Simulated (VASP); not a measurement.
# BaTiO3 (P1) in VASP: notebook

BaTiO3 is run at these levels: PBE; tasks: single point.

Program: VASP 6.6.1. These are calculated values, not measurements. Logs are shortened: lines on timing, memory, paths and dates and some standing lists are left out, and cuts for length are marked.

## (1) The cell of the first run

The typed cell holds 15 atoms: a = 4.060 Å, b = 4.060 Å, c = 12.184 Å, α = 90.29°, β = 88.39°, γ = 89.70°.

## (2) Single point, PBE (the part above a cut slid along it)

INCAR

```
SYSTEM = BaTiO3
ALGO = Normal
EDIFF = 1E-6
ENCUT = 520
GGA = PE
ISIF = 2
ISMEAR = 0
LASPH = .True.
LCHARG = .True.
LELF = .True.
LREAL = Auto
LVHAR = .True.
LWAVE = .False.
NBANDS = 73
NELM = 60
PREC = Accurate
SIGMA = 0.05
```

KPOINTS

```
k-points
0
Gamma
  6 6 2
  0 0 0
```

POSCAR

```
BaTiO3
1.0
    2.8630706609     -1.6529946168     -2.3563003513
    0.0000000000      3.3059892335     -2.3563003513
    8.8755190487      4.7936843886      6.8332710189
Ba Ti O
3 3 9
Direct
    0.9198303328      0.9950454834      0.7521515055
    0.9864969995      0.9950454834      0.0854848389
    0.9531636662      0.9950454834      0.4188181722
    0.3884562334      0.4808124839      0.9235625054
    0.4551229000      0.4808124839      0.2568958387
    0.4217895667      0.4808124839      0.5902291720
    0.4202763560      0.0222297307      0.9132979497
    0.4869430227      0.0222297307      0.2466312830
    0.4536096894      0.0222297307      0.5799646163
   -0.0691000643      0.5116061510      0.9132979497
   -0.0024333976      0.5116061510      0.2466312830
   -0.0357667309      0.5116061510      0.5799646163
    0.5039638087      0.5116061510      0.0764234231
    0.4706304754      0.5116061510      0.4097567564
    0.4372971420      0.5116061510      0.7430900898
```

Potentials or basis: VASP PAW PBE potentials, release 64 (Ba_sv, Ti_sv, O).

The run is started by

```sh
$ cat potpaw_PBE.64/Ba_sv/POTCAR potpaw_PBE.64/Ti_sv/POTCAR potpaw_PBE.64/O/POTCAR > POTCAR
$ mpirun -np 1 vasp_std > vasp.out
```

OUTCAR:

```text
SYSTEM = BaTiO3
   EDIFF = 1E-6
   ENCUT = 520
   GGA = PE
   ISIF = 2
   ISMEAR = 0
   LASPH = .True.
   LREAL = Auto
   NELM = 60
   PREC = Accurate

 ion  position               nearest neighbor table
   1  0.920  0.995  0.752-  15 2.78   7 2.78  10 2.78   9 2.87  15 2.87  12 2.87  15 2.87  10 2.87
                             7 2.87  12 2.98  15 2.98   9 2.98   6 3.43   6 3.48   6 3.48   4 3.48
   2  0.986  0.995  0.085-   7 2.70   8 2.78  11 2.78  13 2.78  11 2.87   8 2.87  13 2.87  13 2.87
                            10 2.88  13 2.98  10 2.99   7 3.16   4 3.22   4 3.26   5 3.48   5 3.54
   3  0.953  0.995  0.419-   9 2.78  12 2.78  14 2.78  12 2.87   9 2.87  14 2.87  11 2.87   8 2.87
                            14 2.87   8 2.98  11 2.98  14 2.98   5 3.43   6 3.48   5 3.48   5 3.48
   4  0.388  0.481  0.924-   7 1.87  10 1.87  13 1.94  10 2.21   7 2.21  15 2.21   2 3.22   2 3.26
                             1 3.48   1 3.54   1 3.54   1 3.64   2 3.73   2 3.80
   5  0.455  0.481  0.257-  14 1.87  11 1.87   8 1.87   8 2.21  13 2.21  11 2.21   3 3.43   2 3.48
                             3 3.48   3 3.48   2 3.54   2 3.54   3 3.54   2 3.64
   6  0.422  0.481  0.590-  12 1.87   9 1.87  15 1.87   9 2.21  14 2.21  12 2.21   1 3.43   3 3.48
                             1 3.48   1 3.48   3 3.54   3 3.54   1 3.54   3 3.64
   7  0.420  0.022  0.913-   4 1.87   4 2.21   2 2.70   1 2.78   1 2.87   2 3.16
   8  0.487  0.022  0.247-   5 1.87   5 2.21   2 2.78   2 2.87   3 2.87   3 2.98
   9  0.454  0.022  0.580-   6 1.87   6 2.21   3 2.78   3 2.87   1 2.87   1 2.98
  10  0.931  0.512  0.913-   4 1.87   4 2.21   1 2.78   1 2.87   2 2.88   2 2.99
  11  0.998  0.512  0.247-   5 1.87   5 2.21   2 2.78   2 2.87   3 2.87   3 2.98
  12  0.964  0.512  0.580-   6 1.87   6 2.21   3 2.78   3 2.87   1 2.87   1 2.98
  13  0.504  0.512  0.076-   4 1.94   5 2.21   2 2.78   2 2.87   2 2.87   2 2.98
  14  0.471  0.512  0.410-   5 1.87   6 2.21   3 2.78   3 2.87   3 2.87   3 2.98
  15  0.437  0.512  0.743-   6 1.87   4 2.21   1 2.78   1 2.87   1 2.87   1 2.98

  LATTYP: Found a triclinic cell.
 ALAT       =     5.7261413218
 B/A-ratio  =     0.7089884383
 C/A-ratio  =     2.5898182042
 COS(alpha) =     0.0013060717
 COS(beta)  =     0.4054338634
 COS(gamma) =     0.7052301180

  Lattice vectors:

 A1 = (  -2.8630706609,   4.9589838503,   0.0000000000)
 A2 = (   0.0000000000,   3.3059892335,  -2.3563003513)
 A3 = ( -14.6016603705,  -1.4876951550,  -2.1206703163)

Analysis of symmetry for initial positions (statically):
=====================================================================
 Subroutine PRICEL returns:
 Original cell was already a primitive cell.

 Routine SETGRP: Setting up the symmetry group for a
 triclinic supercell.

 Subroutine GETGRP returns: Found  1 space group operations
 (whereof  1 operations were pure point group operations)
 out of a pool of  2 trial point group operations.

The static configuration has the point symmetry C_1 .

Analysis of symmetry for dynamics (positions and initial velocities):
=====================================================================
 Subroutine PRICEL returns:
 Original cell was already a primitive cell.

 Routine SETGRP: Setting up the symmetry group for a
 triclinic supercell.

 Subroutine GETGRP returns: Found  1 space group operations
 (whereof  1 operations were pure point group operations)
 out of a pool of  2 trial point group operations.

The dynamic configuration has the point symmetry C_1 .

 Subroutine INISYM returns: Found  1 space group operations
 (whereof  1 operations are pure point group operations),
 and found     1 'primitive' translations

----------------------------------------------------------------------------------------

                                     Primitive cell

  volume of cell :     200.7274

  direct lattice vectors                    reciprocal lattice vectors
     2.863070661 -1.652994617 -2.356300351     0.168816418 -0.104188012 -0.146180195
     0.000000000  3.305989234 -2.356300351     0.000000000  0.201654216 -0.141464705
     8.875519049  4.793684389  6.833271019     0.058212558  0.033609036  0.047154902

  length of vectors
     4.059767993  4.059767993 12.183917318     0.246419914  0.246326380  0.082108793

  position of ions in fractional coordinates (direct lattice)
     0.919830333  0.995045483  0.752151506
     0.986496999  0.995045483  0.085484839
     0.953163666  0.995045483  0.418818172
     0.388456233  0.480812484  0.923562505
     0.455122900  0.480812484  0.256895839
     0.421789567  0.480812484  0.590229172
     0.420276356  0.022229731  0.913297950
     0.486943023  0.022229731  0.246631283
     0.453609689  0.022229731  0.579964616
     0.930899936  0.511606151  0.913297950
     0.997566602  0.511606151  0.246631283
     0.964233269  0.511606151  0.579964616
     0.503963809  0.511606151  0.076423423
     0.470630475  0.511606151  0.409756756
     0.437297142  0.511606151  0.743090090

  ion indices of the primitive-cell ions
   primitive index   ion index
                 1           1
                 2           2
                 3           3
                 4           4
                 5           5
                 6           6
                 7           7
                 8           8
                 9           9
                10          10
                11          11
                12          12
                13          13
                14          14
                15          15

----------------------------------------------------------------------------------------

 KPOINTS: k-points

Automatic generation of k-mesh.
 Grid dimensions read from file:
 generate k-points for:    6    6    2

 Generating k-lattice:

  Cartesian coordinates                     Fractional coordinates (reciprocal lattice)
     0.028136070 -0.017364669 -0.024363366     0.166666667 -0.000000000  0.000000000
     0.000000000  0.033609036 -0.023577451     0.000000000  0.166666667  0.000000000
     0.029106279  0.016804518  0.023577451    -0.000000000  0.000000000  0.500000000

  Length of vectors
     0.041069986  0.041054397  0.041054397

  Shift w.r.t. Gamma in fractional coordinates (k-lattice)
     0.000000000  0.000000000  0.000000000

 Subroutine IBZKPT returns following result:
 ===========================================

 Found     40 irreducible k-points:

 Following reciprocal coordinates:
            Coordinates               Weight
  0.000000  0.000000  0.000000      1.000000
  0.166667  0.000000  0.000000      2.000000
  0.333333 -0.000000 -0.000000      2.000000
  0.500000  0.000000  0.000000      1.000000
  0.000000  0.166667  0.000000      2.000000
  0.166667  0.166667  0.000000      2.000000
[... 16 lines left out ...]
  0.333333 -0.000000  0.500000      2.000000
  0.500000  0.000000  0.500000      1.000000
 [... further k-points ...]
   k-points           NKPTS =     40   k-points in BZ     NKDIM =     40   number of bands    NBANDS=     73
   number of dos      NEDOS =    301   number of ions     NIONS =     15
   total plane-waves  NPLWV =  86400
   dimension x,y,z NGX =    30 NGY =   30 NGZ =   96
   dimension x,y,z NGXF=    60 NGYF=   60 NGZF=  192
   ions per type =               3   3   9
   NGX,Y,Z   is equivalent  to a cutoff of  12.28, 12.28, 13.10 a.u.
   NGXF,Y,Z  is equivalent  to a cutoff of  24.57, 24.57, 26.20 a.u.
 SYSTEM =  BaTiO3
   PREC   = accura    normal or accurate (medium, high low for compatibility)
   ISTART =      0    job   : 0-new  1-cont  2-samecut
   ICHARG =      2    charge: 1-file 2-atom 10-const
   ISPIN  =      1    spin polarized calculation?
   LNONCOLLINEAR =      F non collinear calculations
   LSORBIT =      F    spin-orbit coupling
   LASPH  =      T    aspherical Exc in radial PAW
   ENCUT  =  520.0 eV  38.22 Ry    6.18 a.u.   7.55  7.55 22.65*2*pi/ulx,y,z
   NELM   =     60;   NELMIN=  2; NELMDL= -5     # of ELM steps
   EDIFF  = 0.1E-05   stopping-criterion for ELM
   LREAL  =      T    real-space projection
   EDIFFG = 0.1E-04   stopping-criterion for IOM
   NSW    =      0    number of steps for IOM
   IBRION =     -1    ionic relax: 0-MD 1-quasi-New 2-CG
   NFREE  =      0    steps in history (QN), initial steepest desc. (CG)
   ISIF   =      2    stress and relaxation
   ISYM   =      2    0-nonsym 1-usesym 2-fastsym
   POTIM  = 0.5000    time-step for ionic-motion
   TEBEG  =    0.0;   TEEND  =   0.0 temperature during run
   PSTRESS=    0.0 pullay stress
   NELECT =     120.0000    total number of electrons
   NUPDOWN=      -1.0000    fix difference up-down
   EMIN   =  10.00;   EMAX   =-10.00  energy-range for DOS
   EFERMI =   0.00;   METHOD = LEGACY
   ISMEAR =     0;   SIGMA  =   0.05  broadening in eV -4-tet -1-fermi 0-gaus
   EFERMI_NEDOS =   21; number of points for ismear=-14 and -15
   IALGO  =     38    algorithm
   IMIX   =      4    mixing-type and parameters
     AMIX     =   0.40;   BMIX     =  1.00
     AMIX_MAG =   1.60;   BMIX_MAG =  1.00
  volume/ion in A,a.u.               =      13.38        90.31
  Fermi-wavevector in a.u.,A,eV,Ry     =   1.379112  2.606145 25.877618  1.901951
  Thomas-Fermi vector in A             =   2.504112
   LORBIT       =      0    0 simple, 1 ext, 2 COOP (PROOUT), +10 PAW based schemes
   GGA     = PE    functional components
   LHFCALC =     F    Hartree Fock is set to
   AEXX    =    0.0000 exact exchange contribution
   IVDW    =     0    specifies the selected vdW correction
   LEPSILON=     F    determine dielectric tensor
   LRPA    =     F    only Hartree local field effects (RPA)
 non-spin polarized calculation
 Gauss-broadening in eV      SIGMA  =   0.05
  energy-cutoff  :      520.00
  volume of cell :      200.73
 maximum number of plane-waves:      5440
   NGX = 15   NGY = 15   NGZ = 45

 number of electron     119.9999993 magnetization

 Free energy of the ion-electron system (eV)
  ---------------------------------------------------
  ext. energy  EPLUGINS =         0.00000000
  ---------------------------------------------------
  free energy    TOTEN  =      -119.70177371 eV

  energy without entropy =     -119.70177371  energy(sigma->0) =     -119.70177371

 E-fermi :   3.7553     XC(G=0): -11.0096

 val. band max:        3.5016922671   @ k =   0.5000   0.5000   0.5000
 cond. band min:       5.8154675027   @ k =   0.0000   0.0000   0.0000
 fundamental gap:      2.3137752356
 Fermi energy:         3.7552764560

 k-point     1 :       0.0000    0.0000    0.0000
  band No.  band energies     occupation
      1     -52.9720      2.00000
      2     -52.9149      2.00000
      3     -52.7862      2.00000
      4     -29.2569      2.00000
      5     -29.2488      2.00000
      6     -29.1953      2.00000
[... 64 lines left out ...]
     71       7.8459      0.00000
     72       7.8583      0.00000

 k-point     2 :       0.1667    0.0000    0.0000
  band No.  band energies     occupation
      1     -52.9718      2.00000
      2     -52.9147      2.00000
      3     -52.7860      2.00000
      4     -29.2617      2.00000
      5     -29.2487      2.00000
      6     -29.1955      2.00000
[... 1642 lines left out ...]
 k-point    24 :       0.5000    0.0000    0.5000
  band No.  band energies     occupation
      1     -52.9711      2.00000
      2     -52.9141      2.00000
      3     -52.7854      2.00000
      4     -29.2806      2.00000
      5     -29.2477      2.00000
      6     -29.2088      2.00000
[... 64 lines left out ...]
     71       8.1865      0.00000
     72       8.3389      0.00000

 [... further k-points ...]

 [bands above 72 left out]

------------------------ aborting loop because EDIFF is reached ----------------------------------------

  FORCE on cell =-STRESS in cart. coord.  units (eV):
  Direction    XX          YY          ZZ          XY          YZ          ZX
  --------------------------------------------------------------------------------------
  -------------------------------------------------------------------------------------
  Total       -3.2387898      3.6536857      5.0326034      0.2051220      1.9370389      0.2379755
  in kB      -25.8515557     29.1631959     40.1695187      1.6372543     15.4611668      1.8994866
  external PRESSURE =      14.4937196 kB  Pullay stress =       0.0000000 kB

 VOLUME and BASIS-vectors are now :
 -----------------------------------------------------------------------------
  energy-cutoff  :      520.00
  volume of cell :      200.73
      direct lattice vectors                 reciprocal lattice vectors
     2.863070661 -1.652994617 -2.356300351     0.168816418 -0.104188012 -0.146180195
     0.000000000  3.305989234 -2.356300351     0.000000000  0.201654216 -0.141464705
     8.875519049  4.793684389  6.833271019     0.058212558  0.033609036  0.047154902

 POSITION                                       TOTAL-FORCE (eV/Angst)
 -----------------------------------------------------------------------------------
      9.30927      5.37471      0.62763        -0.016910      0.002083     -0.040798
      3.58313      2.06872     -4.08497        -0.240754      0.608088      0.831206
      6.44620      3.72172     -1.72867        -0.053109     -0.032008     -0.084965
      9.30927      5.37471      4.26269         0.836406     -0.557849     -0.855255
      3.58313      2.06872     -0.44991        -0.194095     -0.098820     -0.219529
      6.44620      3.72172      1.90639        -0.143946     -0.081962     -0.184618
      9.30927      3.75684      5.19814        -0.114010     -0.042627     -0.107960
      3.58313      0.45085      0.48553         0.013371      0.013231      0.114252
      6.44620      2.10384      2.84183         0.037334     -0.001335      0.074403
     10.77123      4.53065      2.84183         0.677322     -0.425311     -0.570491
      5.04508      1.22466     -1.87077        -0.015958      0.054297      0.091898
      7.90815      2.87766      0.48553         0.015776      0.032078      0.065476
      2.12118      1.22466     -1.87077        -1.197455      0.345530      0.583840
      4.98425      2.87766      0.48553         0.150238      0.090131      0.138596
      7.84732      4.53065      2.84183         0.245791      0.094475      0.163945
 -----------------------------------------------------------------------------------
    total drift:                               -0.031676      0.017608     -0.022585

  FREE ENERGIE OF THE ION-ELECTRON SYSTEM (eV)
  ---------------------------------------------------
  free  energy   TOTEN  =      -119.7017737057 eV

  energy  without entropy=     -119.7017737057  energy(sigma->0) =     -119.70177371
```

Run time: 19 min. Hardware: 1 thread of Intel Xeon 6975P-C (Granite Rapids), shared host; peak memory 0.51 GiB.

Results:

```
Free energy            : -119.7018 eV
Pressure               : 1.4 GPa
Largest force          : 1.376 eV/Å
Band gap on the k mesh : 2.31 eV (least direct gap 2.73 eV)
```

Forces on the atoms (eV/Å):
```
Ba  -0.017  0.002 -0.041
Ba  -0.241  0.608  0.831
Ba  -0.053 -0.032 -0.085
Ti   0.836 -0.558 -0.855
Ti  -0.194 -0.099 -0.220
Ti  -0.144 -0.082 -0.185
O   -0.114 -0.043 -0.108
O    0.013  0.013  0.114
O    0.037 -0.001  0.074
O    0.677 -0.425 -0.570
O   -0.016  0.054  0.092
O    0.016  0.032  0.065
O   -1.197  0.346  0.584
O    0.150  0.090  0.139
O    0.246  0.094  0.164
```

Levels at points of the mesh, in eV from the valence-band top:
| k point | band 57 | band 58 | band 59 | band 60 | band 61 | band 62 | band 63 | band 64 |
| --- | --- | --- | --- | --- | --- | --- | --- | --- |
| (0.00, 0.00, 0.00) | -0.83 | -0.68 | -0.62 | -0.53 | 2.31 | 2.53 | 2.58 | 2.67 |
| (0.50, 0.00, 0.00) | -0.98 | -0.88 | -0.36 | -0.17 | 2.56 | 3.22 | 3.43 | 3.60 |
| (0.00, 0.50, 0.00) | -0.96 | -0.92 | -0.38 | -0.25 | 2.76 | 3.24 | 3.40 | 3.47 |
| (0.50, 0.50, 0.00) | -0.19 | -0.17 | -0.13 | -0.05 | 3.59 | 3.63 | 3.82 | 3.97 |
| (0.00, 0.00, 0.50) | -0.74 | -0.66 | -0.58 | -0.52 | 2.37 | 2.51 | 2.65 | 2.73 |
| (0.50, 0.00, 0.50) | -0.93 | -0.86 | -0.72 | -0.07 | 2.68 | 2.88 | 3.50 | 3.62 |
| (0.00, 0.50, 0.50) | -0.90 | -0.86 | -0.83 | -0.14 | 2.79 | 2.92 | 3.44 | 3.63 |
| (0.50, 0.50, 0.50) | -0.17 | -0.06 | -0.05 | 0.00 | 3.55 | 3.67 | 3.75 | 3.89 |

Caveat: the cell differs from its parent crystal (the part above a cut slid along it); the stress differs along the axes, from -3 to 4 GPa; spin-orbit coupling is left out, which moves the levels of the heavy elements; forces of over 1 eV/Å act on the atoms, so gaps and moduli don't describe the material at rest. A k mesh can miss the band edges.

(Part 1 of 2 ends here.)
